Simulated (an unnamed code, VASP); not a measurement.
## W in VASP and in the unnamed code

INCAR

```
SYSTEM = W
ALGO = Normal
DIPOL = 0.5 0.5 0.500
EDIFF = 1E-6
ENCUT = 520
GGA = CA
IDIPOL = 3
ISIF = 2
ISMEAR = -1
LASPH = .TRUE.
LCHARG = .FALSE.
LDIPOL = .TRUE.
LREAL = .FALSE.
LWAVE = .FALSE.
NBANDS = 51
NELM = 60
PREC = Accurate
SIGMA = 0.08
```

The input KPOINTS:

```
k-points
0
G
  13 13 1
  0 0 0
```

POSCAR

```
W
1.0
    3.1348320013      0.0000000000      0.0000000000
    0.0000000000      3.1348320013      0.0000000000
    0.0000000000      0.0000000000     23.8371000000
W
6
Direct
    0.2500000000      0.2500000000      0.3422583402
    0.7500000000      0.7500000000      0.4001772363
    0.2500000000      0.2500000000      0.4680108095
    0.7500000000      0.7500000000      0.5319891948
    0.2500000000      0.2500000000      0.5998227613
    0.7500000000      0.7500000000      0.6577416580
```

Input for the unnamed code:

```yaml
crystal:
  lattice:
    - [3.1348320013, 0.0, 0.0]
    - [0.0, 3.1348320013, 0.0]
    - [0.0, 0.0, 23.8371]
  atoms:
    - { symbol: W, position: [0.25, 0.25, 0.3422583402] }
    - { symbol: W, position: [0.75, 0.75, 0.4001772363] }
    - { symbol: W, position: [0.25, 0.25, 0.4680108095] }
    - { symbol: W, position: [0.75, 0.75, 0.5319891948] }
    - { symbol: W, position: [0.25, 0.25, 0.5998227613] }
    - { symbol: W, position: [0.75, 0.75, 0.657741658] }
  periodic: [true, true, false]
kpoints:
  mp_grid: { grid: [13, 13, 1] }
scf:
  occupations: { method: fermi_dirac, width: 0.08 }
hamiltonian:
  xc: lda
  pseudopotentials: { kind: all_electron, lapw: { basis_error: 0.001 } }
output:
  forces: true
  stress: true
  eigenvalues: true
```

Alike in both runs: task single point; functional LDA; k mesh 13 × 13 × 1; occupations fermi-dirac, width 0.08 eV; no spin polarisation.

```csv
,VASP,unnamed code
version,VASP 6.6.1,unnamed code
potentials or method,"VASP PAW LDA potentials, release 64 (W_sv), cutoff 520 eV","all-electron LAPW, scalar-relativistic"
```

|  | VASP | unnamed code | unnamed code less VASP |
| --- | --- | --- | --- |
| rms of the force components (eV/Å) | 0.050 | 0.003 | -0.0462 |

LDA's correlation is that of Perdew and Zunger in VASP and of Perdew and Wang (1992) in the unnamed code. Atom by atom the forces differ by 0.047 eV/Å (rms over components). The unnamed code ran all-electron here, and VASP with PAW potentials. The unnamed code's warnings: slab cell height set.

Neither program's run includes spin-orbit coupling.

Cost of the runs:

|  | VASP | unnamed code |
| --- | --- | --- |
| wall time | not given | 163 s |
| run on | 1 core | 2 threads |
| processor | Intel Xeon 6975P-C (Granite Rapids) | Intel Xeon 6975P-C (Granite Rapids) |
| launch command | `mpirun -np 1 vasp_std > vasp.out` | `dft run input.yaml --threads 2 --pin off --max-ram 4096MiB --backend cpu --events-out ev --progress --plain --runs-dir out` |

Each run was timed once on a host shared with other jobs, which can slow it. A time includes anything else that the run computed. The unnamed code was a development build. These times show the scale of the cost.
